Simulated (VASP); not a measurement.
# ZnAs2C (P3m1) in VASP: single point with PBE0

Aim: the single point of ZnAs2C with PBE0.

Program: VASP 6.6.1. These are calculated values, not measurements. Logs are shortened: lines on timing, memory, paths and dates and some standing lists are left out, and cuts for length are marked.

### 1 The cell of the first run

It takes space group P3m1 (No. 156, trigonal). The conventional cell has a = 3.592 Å, b = 3.592 Å, c = 6.181 Å, α = 90.00°, β = 90.00°, γ = 120.00°. Zn (site symmetry 3m) has 4 As at 2.34 to 2.42 Å within 3.1 Å. Within 2.6 Å of C (site symmetry 3m) lie 4 As at 1.96 to 2.19 Å. As (site symmetry 3m) has 3 C at 2.19 Å and 1 Zn at 2.42 Å within 2.9 Å. As (site symmetry 3m) has 1 C at 1.96 Å and 3 Zn at 2.34 Å within 2.6 Å.

### 2 Single point, PBE0

POSCAR reads:

```
ZnAs2C
1.0
    3.5922618382      0.0000000000      0.0000000000
   -1.7961309191      3.1109900089      0.0000000000
    0.0000000000      0.0000000000      6.1809852924
Zn C As
1 1 2
Direct
    0.3333333333      0.6666666667      0.0066982408
    0.6666666667      0.3333333333      0.5142215092
    0.3333333333      0.6666666667      0.3980888488
    0.6666666667      0.3333333333      0.8309914013
```

INCAR.step1 reads:

```
SYSTEM = ZnAs2C
PREC = Accurate
ENCUT = 520
EDIFF = 1E-5
ISMEAR = -1
SIGMA = 0.02
LREAL = .False.
LASPH = .True.
NELM = 120
ALGO = Normal
ISIF = 2
LWAVE = .True.
LCHARG = .False.
GGA = PE
NBANDS = 21
GGA_COMPAT = .False.
```

INCAR.step2 reads:

```
SYSTEM = ZnAs2C
PREC = Accurate
ENCUT = 520
EDIFF = 1E-6
ISMEAR = -1
SIGMA = 0.02
LREAL = .False.
LASPH = .True.
NELM = 120
ALGO = Normal
ISIF = 2
LWAVE = .False.
LCHARG = .False.
GGA = PE
LHFCALC = .True.
AEXX = 0.25
PRECFOCK = Normal
ISTART = 1
NBANDS = 21
GGA_COMPAT = .False.
```

KPOINTS reads:

```
regular mesh
0
Gamma
  6 6 2
  0 0 0
```

Potentials or basis: VASP PAW PBE potentials, release 64 (Zn, C, As).

On the command line:

```console
$ cat potpaw_PBE.64/Zn/POTCAR potpaw_PBE.64/C/POTCAR potpaw_PBE.64/As/POTCAR > POTCAR
$ cp INCAR.step1 INCAR
$ mpirun -np 1 vasp_std > vasp.out
$ cp INCAR.step2 INCAR
$ mpirun -np 1 vasp_std > vasp.out
```

OUTCAR:

```text
SYSTEM = ZnAs2C
   PREC = Accurate
   ENCUT = 520
   EDIFF = 1E-6
   ISMEAR = -1
   LREAL = .False.
   LASPH = .True.
   NELM = 120
   ISIF = 2
   GGA = PE
   LHFCALC = .True.
   AEXX = 0.25
   PRECFOCK = Normal
   ISTART = 1

 ion  position               nearest neighbor table
   1  0.333  0.667  0.007-   4 2.34   4 2.34   4 2.34   3 2.42
   2  0.667  0.333  0.514-   4 1.96   3 2.19   3 2.19   3 2.19
   3  0.333  0.667  0.398-   2 2.19   2 2.19   2 2.19   1 2.42
   4  0.667  0.333  0.831-   2 1.96   1 2.34   1 2.34   1 2.34

  LATTYP: Found a hexagonal cell.
 ALAT       =     3.5922618382
 C/A-ratio  =     1.7206388540

  Lattice vectors:

 A1 = (   3.5922618382,   0.0000000000,   0.0000000000)
 A2 = (  -1.7961309191,   3.1109900089,   0.0000000000)
 A3 = (   0.0000000000,   0.0000000000,   6.1809852924)

Analysis of symmetry for initial positions (statically):
=====================================================================
 Subroutine PRICEL returns:
 Original cell was already a primitive cell.

 Routine SETGRP: Setting up the symmetry group for a
 hexagonal supercell.

 Subroutine GETGRP returns: Found  6 space group operations
 (whereof  6 operations were pure point group operations)
 out of a pool of 24 trial point group operations.

The static configuration has the point symmetry C_3v.

Analysis of symmetry for dynamics (positions and initial velocities):
=====================================================================
 Subroutine PRICEL returns:
 Original cell was already a primitive cell.

 Routine SETGRP: Setting up the symmetry group for a
 hexagonal supercell.

 Subroutine GETGRP returns: Found  6 space group operations
 (whereof  6 operations were pure point group operations)
 out of a pool of 24 trial point group operations.

The dynamic configuration has the point symmetry C_3v.

 Subroutine INISYM returns: Found  6 space group operations
 (whereof  6 operations are pure point group operations),
 and found     1 'primitive' translations

----------------------------------------------------------------------------------------

                                     Primitive cell

  volume of cell :      69.0755

  direct lattice vectors                    reciprocal lattice vectors
     3.592261838  0.000000000  0.000000000     0.278376144  0.160720542  0.000000000
    -1.796130919  3.110990009  0.000000000     0.000000000  0.321441084  0.000000000
     0.000000000  0.000000000  6.180985292     0.000000000  0.000000000  0.161786504

  length of vectors
     3.592261838  3.592261838  6.180985292     0.321441084  0.321441084  0.161786504

  position of ions in fractional coordinates (direct lattice)
     0.333333333  0.666666667  0.006698241
     0.666666667  0.333333333  0.514221509
     0.333333333  0.666666667  0.398088849
     0.666666667  0.333333333  0.830991401

  ion indices of the primitive-cell ions
   primitive index   ion index
                 1           1
                 2           2
                 3           3
                 4           4

----------------------------------------------------------------------------------------

 KPOINTS: regular mesh

Automatic generation of k-mesh.
 Grid dimensions read from file:
 generate k-points for:    6    6    2

 Generating k-lattice:

  Cartesian coordinates                     Fractional coordinates (reciprocal lattice)
     0.046396024  0.026786757  0.000000000     0.166666667  0.000000000  0.000000000
     0.000000000  0.053573514  0.000000000     0.000000000  0.166666667  0.000000000
     0.000000000  0.000000000  0.080893252     0.000000000  0.000000000  0.500000000

  Length of vectors
     0.053573514  0.053573514  0.080893252

  Shift w.r.t. Gamma in fractional coordinates (k-lattice)
     0.000000000  0.000000000  0.000000000

 Subroutine IBZKPT returns following result:
 ===========================================

 Found     14 irreducible k-points:

 Following reciprocal coordinates:
            Coordinates               Weight
  0.000000  0.000000  0.000000      1.000000
  0.166667  0.000000  0.000000      6.000000
  0.333333  0.000000  0.000000      6.000000
  0.500000 -0.000000  0.000000      3.000000
  0.166667  0.166667  0.000000      6.000000
  0.333333  0.166667  0.000000     12.000000
  0.333333  0.333333  0.000000      2.000000
  0.000000  0.000000  0.500000      1.000000
  0.166667  0.000000  0.500000      6.000000
  0.333333  0.000000  0.500000      6.000000
  0.500000 -0.000000  0.500000      3.000000
  0.166667  0.166667  0.500000      6.000000
  0.333333  0.166667  0.500000     12.000000
  0.333333  0.333333  0.500000      2.000000
   k-points           NKPTS =     14   k-points in BZ     NKDIM =     72   number of bands    NBANDS=     21
   number of dos      NEDOS =    301   number of ions     NIONS =      4
   total plane-waves  NPLWV =  37632
   dimension x,y,z NGX =    28 NGY =   28 NGZ =   48
   dimension x,y,z NGXF=    56 NGYF=   56 NGZF=   96
   ions per type =               1   1   2
   NGX,Y,Z   is equivalent  to a cutoff of  12.96, 12.96, 12.91 a.u.
   NGXF,Y,Z  is equivalent  to a cutoff of  25.92, 25.92, 25.82 a.u.
 SYSTEM =  ZnAs2C
   PREC   = accura    normal or accurate (medium, high low for compatibility)
   ISTART =      1    job   : 0-new  1-cont  2-samecut
   ICHARG =      0    charge: 1-file 2-atom 10-const
   ISPIN  =      1    spin polarized calculation?
   LNONCOLLINEAR =      F non collinear calculations
   LSORBIT =      F    spin-orbit coupling
   LASPH  =      T    aspherical Exc in radial PAW
   ENCUT  =  520.0 eV  38.22 Ry    6.18 a.u.   6.68  6.68 11.49*2*pi/ulx,y,z
   NELM   =    120;   NELMIN=  2; NELMDL=  0     # of ELM steps
   EDIFF  = 0.1E-05   stopping-criterion for ELM
   LREAL  =      F    real-space projection
   EDIFFG = 0.1E-04   stopping-criterion for IOM
   NSW    =      0    number of steps for IOM
   IBRION =     -1    ionic relax: 0-MD 1-quasi-New 2-CG
   NFREE  =      0    steps in history (QN), initial steepest desc. (CG)
   ISIF   =      2    stress and relaxation
   ISYM   =      3    0-nonsym 1-usesym 2-fastsym
   POTIM  = 0.5000    time-step for ionic-motion
   TEBEG  =    0.0;   TEEND  =   0.0 temperature during run
   PSTRESS=    0.0 pullay stress
   NELECT =      26.0000    total number of electrons
   NUPDOWN=      -1.0000    fix difference up-down
   EMIN   =  10.00;   EMAX   =-10.00  energy-range for DOS
   EFERMI =   0.00;   METHOD = LEGACY
   ISMEAR =    -1;   SIGMA  =   0.02  broadening in eV -4-tet -1-fermi 0-gaus
   EFERMI_NEDOS =   21; number of points for ismear=-14 and -15
   IALGO  =     38    algorithm
   IMIX   =      1    mixing-type and parameters
     AMIX     =   0.40;   BMIX     =  1.00
     AMIX_MAG =   1.60;   BMIX_MAG =  1.00
  volume/ion in A,a.u.               =      17.27       116.54
  Fermi-wavevector in a.u.,A,eV,Ry     =   1.182019  2.233692 19.009642  1.397169
  Thomas-Fermi vector in A             =   2.318281
   LORBIT       =      0    0 simple, 1 ext, 2 COOP (PROOUT), +10 PAW based schemes
   GGA     = PE    functional components
   LHFCALC =     T    Hartree Fock is set to
   PRECFOCK=normal    Normal, Fast or Accurate (Low or Medium for compatibility)
   ENCUT4O =  -1.0   cutoff for four orbital integrals eV
   NKREDX  =     1    reduce k-point grid by
   NKREDY  =     1    reduce k-point grid by
   NKREDZ  =     1    reduce k-point grid by
   AEXX    =    0.2500 exact exchange contribution
   HFSCREEN=    0.0000 screening length (either q_TF or 0.3 A-1)
   HFSCREENC=   0.0000 screening length for correlation (either q_TF or 0.3 A-1)
   ENCUTFOCK=  -1.0 apply spherical cutoff to Coloumb kernel
   IVDW    =     0    specifies the selected vdW correction
   LEPSILON=     F    determine dielectric tensor
   LRPA    =     F    only Hartree local field effects (RPA)
 non-spin polarized calculation
  energy-cutoff  :      520.00
  volume of cell :       69.08
 maximum number of plane-waves:      1883
 NGX is ok and might be reduce to    28
  NGX = 24; NGY = 24; NGZ = 36

 number of electron      25.9999998 magnetization

 Free energy of the ion-electron system (eV)
  ---------------------------------------------------
  ext. energy  EPLUGINS =         0.00000000
  ---------------------------------------------------
  free energy    TOTEN  =       -21.66080960 eV

  energy without entropy =      -21.65868618  energy(sigma->0) =      -21.65974789

 E-fermi :   4.5656     XC(G=0):  -8.0460

 val. band max:        4.1735877673   @ k =   0.5000  -0.0000   0.0000
 cond. band min:       4.5794398519   @ k =   0.1667   0.0000   0.0000
 fundamental gap:      0.4058520845
 Fermi energy:         4.5655723867

 k-point     1 :       0.0000    0.0000    0.0000
  band No.  band energies     occupation
      1     -13.3997      2.00000
      2      -9.5543      2.00000
      3      -6.0200      2.00000
      4      -5.6991      2.00000
      5      -5.6991      2.00000
      6      -5.5899      2.00000
[... 13 lines left out ...]
     20      13.0200      0.00000
     21      13.2108      0.00000

 k-point     2 :       0.1667    0.0000    0.0000
  band No.  band energies     occupation
      1     -13.0470      2.00000
      2      -9.2986      2.00000
      3      -6.0240      2.00000
      4      -5.6640      2.00000
      5      -5.6528      2.00000
      6      -5.5653      2.00000
[... 13 lines left out ...]
     20      12.9983      0.00000
     21      13.7162      0.00000

 k-point     3 :       0.3333    0.0000    0.0000
  band No.  band energies     occupation
      1     -12.0834      2.00000
      2      -8.8512      2.00000
      3      -6.7048      2.00000
      4      -5.6641      2.00000
      5      -5.6165      2.00000
      6      -5.4239      2.00000
[... 13 lines left out ...]
     20      13.2527      0.00000
     21      14.3286      0.00000
[... 217 lines left out ...]
 k-point    13 :       0.3333    0.1667    0.5000
  band No.  band energies     occupation
      1     -11.2301      2.00000
      2      -9.0548      2.00000
      3      -7.1149      2.00000
      4      -5.6846      2.00000
      5      -5.5582      2.00000
      6      -5.5225      2.00000
[... 13 lines left out ...]
     20      12.2124      0.00000
     21      14.6614      0.00000

 k-point    14 :       0.3333    0.3333    0.5000
  band No.  band energies     occupation
      1     -10.6888      2.00000
      2      -9.1186      2.00000
      3      -7.3602      2.00000
      4      -5.7314      2.00000
      5      -5.5426      2.00000
      6      -5.4816      2.00000
[... 13 lines left out ...]
     20      13.5162      0.00000
     21      15.2032      0.00000

------------------------ aborting loop because EDIFF is reached ----------------------------------------

  FORCE on cell =-STRESS in cart. coord.  units (eV):
  Direction    XX          YY          ZZ          XY          YZ          ZX
  --------------------------------------------------------------------------------------
  -------------------------------------------------------------------------------------
  Total       -0.7351865     -0.7351865      0.4816263     -0.0000000      0.0000000      0.0000000
  in kB      -17.0523316    -17.0523316     11.1711130     -0.0000000      0.0000000      0.0000000
  external PRESSURE =      -7.6445167 kB  Pullay stress =       0.0000000 kB

 VOLUME and BASIS-vectors are now :
 -----------------------------------------------------------------------------
  energy-cutoff  :      520.00
  volume of cell :       69.08
      direct lattice vectors                 reciprocal lattice vectors
     3.592261838  0.000000000  0.000000000     0.278376144  0.160720542  0.000000000
    -1.796130919  3.110990009  0.000000000     0.000000000  0.321441084  0.000000000
     0.000000000  0.000000000  6.180985292     0.000000000  0.000000000  0.161786504

 POSITION                                       TOTAL-FORCE (eV/Angst)
 -----------------------------------------------------------------------------------
     -0.00000      2.07399      0.04140        -0.000000      0.000000     -0.020639
      1.79613      1.03700      3.17840         0.000000      0.000000     -0.062009
     -0.00000      2.07399      2.46058         0.000000      0.000000      0.183401
      1.79613      1.03700      5.13635         0.000000     -0.000000     -0.100754
 -----------------------------------------------------------------------------------
    total drift:                               -0.000004     -0.000001      0.000085

  FREE ENERGIE OF THE ION-ELECTRON SYSTEM (eV)
  ---------------------------------------------------
  free  energy   TOTEN  =       -21.6608096020 eV

  energy  without entropy=      -21.6586861766  energy(sigma->0) =      -21.65974789
```

It took 74 min on 1 thread of Intel Xeon 8259CL, shared host; peak memory 0.23 GiB.

What came out:

| Property | Result |
| --- | --- |
| Free energy | -21.6608 eV |
| Pressure | -0.8 GPa |
| Largest force | 0.183 eV/Å |
| Band gap on the k mesh | zero (bands 13 and 14 overlap by 2.34 eV) |

Forces on the atoms (eV/Å):
```
Zn   0.000  0.000 -0.021
C    0.000  0.000 -0.062
As   0.000  0.000  0.183
As   0.000  0.000 -0.101
```

Caveat: the k points lie up to 0.51 Å⁻¹ apart, too coarse for converged energies and pressures of a metal; the PAW data sets were made with another functional, which shifts forces and pressure a little.
